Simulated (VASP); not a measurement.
# Bi2Se3: single point with PBE

Bi2Se3, a slab with vacuum:

```
Se Bi
1.0
     4.10350    0.00000    0.00000
    -2.05175    3.55373    0.00000
     0.00000    0.00000   28.40000
Se Bi
3 2
Direct
  0.00000 0.00000 0.48788
  0.33333 0.66667 0.61425
  0.66667 0.33333 0.74057
  0.66667 0.33333 0.54448
  0.00000 0.00000 0.68418
```

| Quantity | Value |
| --- | --- |
| Program | VASP 6.6.1 |
| Task | single point |
| Functional | PBE |
| Potentials or basis | VASP PAW PBE potentials, release 64 (Se, Bi_d) |
| Cutoff | 400 eV |
| k mesh | 12 × 12 × 1 |
| Occupations | gaussian, width 0.04 eV |
| Spin | no spin polarisation |
| Dipole correction | yes |
| Further INCAR settings | ALGO = Normal; EDIFF = 1e-06; NBANDS = 32; NELMDL = -8 |

The largest force is 0.037 eV/Å. The band gap on the k mesh is 1.05 eV (least direct gap 1.37 eV).

Forces in eV/Å, atoms in the order of the input:
```
Se   0.000  0.000  0.021
Se   0.000  0.000  0.012
Se   0.000  0.000  0.017
Bi   0.000  0.000 -0.037
Bi   0.000  0.000 -0.014
```

Levels at points of the mesh, in eV from the valence-band top:
| k point | band 21 | band 22 | band 23 | band 24 | band 25 | band 26 | band 27 | band 28 |
| --- | --- | --- | --- | --- | --- | --- | --- | --- |
| (0.00, 0.00, 0.00) | -0.78 | -0.54 | -0.54 | -0.32 | 1.05 | 2.27 | 2.27 | 2.77 |
| (0.50, 0.00, 0.00) | -1.82 | -1.12 | -0.75 | -0.59 | 1.70 | 2.73 | 2.82 | 3.52 |

It took 6 min on 1 thread of Intel Xeon 8481C, on a shared host, peak memory 0.46 GiB.

Caveat: spin-orbit coupling is left out, which moves the levels of the heavy elements.
